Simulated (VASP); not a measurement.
Co:

```
Co
1.0
     2.50710    0.00000    0.00000
    -1.25355    2.17121    0.00000
     0.00000    0.00000    4.06860
Co
2
Direct
  0.33333 0.66667 0.25000
  0.66667 0.33333 0.75000
```

Base run:

```yaml
Program: VASP 6.6.1
Functional: r2SCAN
Potentials_or_basis: VASP PAW PBE potentials, release 64 (Co)
Cutoff: 520 eV
k_mesh: 13 × 13 × 7
Occupations: fermi-dirac, width 0.1 eV
Spin: collinear spin, ferromagnetic start
Starting_moments: "[2.72, 2.72] μB"
Fixed_moment: 5.44 μB
```

Its results: pressure 18.9 GPa; site moments Co +2.68 μB.

Task: The run is repeated on the same cell with these changes: fixed moment from 5.44 μB to 0.78 μB; moments at the start from [2.72, 2.72] to [0.39, 0.39]. What comes out?

Result: Pressure -21.5 GPa; site moments Co +0.41 μB.

Caveats: the PAW data sets were made with another functional, which shifts forces and pressure a little; the total moment is fixed, so each spin has its own Fermi level and the state may be an excited one; the stress differs along the axes, from 14 to 29 GPa (at least some runs); the cell stands under tension (at least some runs).

Timing: of two timed runs behind this (r2SCAN single point; inputs of 2 atoms), the shorter needed 3 min of wall time and the longer 4.2 min, on one MPI rank of AMD EPYC 7R13 (Zen 3) or Intel Xeon Platinum 8488C (Sapphire Rapids). Launch command: `mpirun -np 1 vasp_std > vasp.out`. The hosts were shared, so the times are rough.
